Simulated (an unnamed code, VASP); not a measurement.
## Two plane-wave programs on N

Contents of POSCAR:

```
N
1.0
    3.9609755119      0.0000000000      0.0000000000
    0.0000000000      3.9609755119      0.0000000000
    0.0000000000      0.0000000000      5.1331776349
N
4
Direct
    0.9024068522      0.9024068522      0.0000000000
    0.5975931478      0.4024068522      0.5000000000
    0.0975931478      0.0975931478      0.0000000000
    0.4024068522      0.5975931478      0.5000000000
```

The input INCAR.step1:

```
  ALGO = Normal
  EDIFF = 1E-5
  ENCUT = 520
  GGA = PE
  ISIF = 2
  ISMEAR = 0
  LASPH = T
  LCHARG = F
  LREAL = F
  LWAVE = T
  NBANDS = 18
  NELM = 60
  PREC = Accurate
  SIGMA = 0.01
```

INCAR.step2

```
  AEXX = 0.35
  ALGO = Normal
  EDIFF = 1E-7
  ENCUT = 520
  GGA = PE
  HFSCREEN = 0.3
  ISIF = 2
  ISMEAR = 0
  ISTART = 1
  LASPH = T
  LCHARG = F
  LHFCALC = T
  LREAL = F
  LWAVE = F
  NBANDS = 18
  NELM = 60
  PREC = Accurate
  PRECFOCK = Normal
  SIGMA = 0.01
```

File KPOINTS:

```
k-points
0
Gamma
  4 4 2
```

Input for the unnamed code:

```yaml
crystal:
  lattice:
    - [3.9609755119, 0.0, 0.0]
    - [0.0, 3.9609755119, 0.0]
    - [0.0, 0.0, 5.1331776349]
  atoms:
    - { symbol: "N", position: [0.9024068522, 0.9024068522, 0.0] }
    - { symbol: "N", position: [0.5975931478, 0.4024068522, 0.5] }
    - { symbol: "N", position: [0.0975931478, 0.0975931478, 0.0] }
    - { symbol: "N", position: [0.4024068522, 0.5975931478, 0.5] }
kpoints:
  mp_grid: { grid: [4, 4, 2] }
hamiltonian:
  xc: { exchange: pbe, correlation: pbe, exx: { coeff: 0.35, omega: 0.3 } }
scf:
  occupations: { method: fixed }
  n_extra_bands: 5
output:
  forces: true
  stress: true
  eigenvalues: true
```

Alike in both runs: task single point; functional PBE-based screened hybrid with a share of 0.35 of exact exchange and HFSCREEN = 0.3; k mesh 4 × 4 × 2; no spin polarisation.

```csv
,VASP,unnamed code
version,VASP 6.6.1,unnamed code
potentials or method,"VASP PAW PBE potentials, release 64 (N)",plane waves
plane-wave cutoff (eV),520,420
occupations,"gaussian, width 0.01 eV",fixed
valence electrons in the cell,20,20
```

```csv
,VASP,unnamed code,unnamed code less VASP
gap on the k mesh at the Fermi level (eV),9.52,9.60,+0.073
pressure (GPa),1.8,-1.3,-3.15
"traceless stress, the component that is largest in VASP (GPa)",-1.25,2.26,+3.510
rms of the force components (eV/Å),0.517,0.892,+0.3743
```

VASP's potentials were made for PBE, not for PBE-based screened hybrid. Atom by atom the forces differ by 1.409 eV/Å (rms over components). The unnamed code's warnings: stress exchange threshold loose, stress scf threshold loose.

The k mesh is coarse, so the values compare programs but aren't converged. Noted on VASP's run: the standard files for N, O and F lose accuracy on very short bonds.

Cost of the runs:

|  | unnamed code | VASP |
| --- | --- | --- |
| wall time | 11 s | not given |
| run on | 4 threads | 1 core |
| processor | Arm Neoverse N1 | AMD EPYC 7R13 (Zen 3) |
| launch command | `dft run input.yaml --threads 4 --pin off --max-ram 4608MiB --backend cpu --events-out ev --progress --plain --runs-dir out` | `mpirun -np 1 vasp_std > vasp.out` |

Each run was timed once on a host shared with other jobs, which can slow it. A time includes anything else that the run computed. The unnamed code was a development build.
